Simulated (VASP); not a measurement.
Wanted: the native input for a VASP 6.6.1 run.

| Quantity | Value |
| --- | --- |
| Task | single point |
| Functional | LDA |
| Potentials or basis | VASP PAW LDA potentials, release 64 (Li_sv, Nb_sv, O) |
| Cutoff | 520 eV |
| k mesh | 6 × 6 × 6 |
| Occupations | gaussian, width 0.02 eV |
| Spin | no spin polarisation |
| Dipole correction | no |
| Further INCAR settings | ALGO = Normal; EDIFF = 1e-06; NBANDS = 45 |

The structure of LiNbO3 lies in POSCAR:

```
LiNbO3
1.0
    2.4855520907     -4.7687164826      0.0208351206
    2.4855520907      4.7687164826      0.0208351206
   -1.1394412121      0.0000000000      4.7957515095
Li Nb O
2 2 6
Direct
    0.3414440969      0.6585559031      0.5000000000
    0.6585559031      0.3414440969      0.5000000000
    0.1564328663      0.8435671337      0.0000000000
    0.8435671337      0.1564328663      0.0000000000
    0.7933406175      0.7933406175      0.7915048163
    0.2066593825      0.2066593825      0.2084951837
    0.0377380897      0.4501350482      0.7597546096
    0.5498649518      0.9622619103      0.2402453904
    0.9622619103      0.5498649518      0.2402453904
    0.4501350482      0.0377380897      0.7597546096
```

One way to write it, as run:

INCAR

```
SYSTEM = LiNbO3
PREC = Accurate
ENCUT = 520
EDIFF = 1E-6
ISMEAR = 0
SIGMA = 0.02
LREAL = .False.
LASPH = .True.
NELM = 60
ALGO = Normal
ISIF = 2
LWAVE = .False.
LCHARG = .False.
GGA = CA
NBANDS = 45
```

KPOINTS

```
regular mesh
0
Gamma
  6 6 6
  0 0 0
```

Potentials or basis: VASP PAW LDA potentials, release 64 (Li_sv, Nb_sv, O).

Command:

```sh
$ cat potpaw_LDA.64/Li_sv/POTCAR potpaw_LDA.64/Nb_sv/POTCAR potpaw_LDA.64/O/POTCAR > POTCAR
$ mpirun -np 1 vasp_std > vasp.out
```

It gave:

```json
{
  "Largest force": "0.040 eV/Å",
  "Band gap on the k mesh": "3.53 eV, indirect (least direct gap 3.55 eV)"
}
```

It took 14 min on 1 thread of Oxide Virtual Turin-like Processor, with other jobs on the host, peak memory 0.35 GiB.
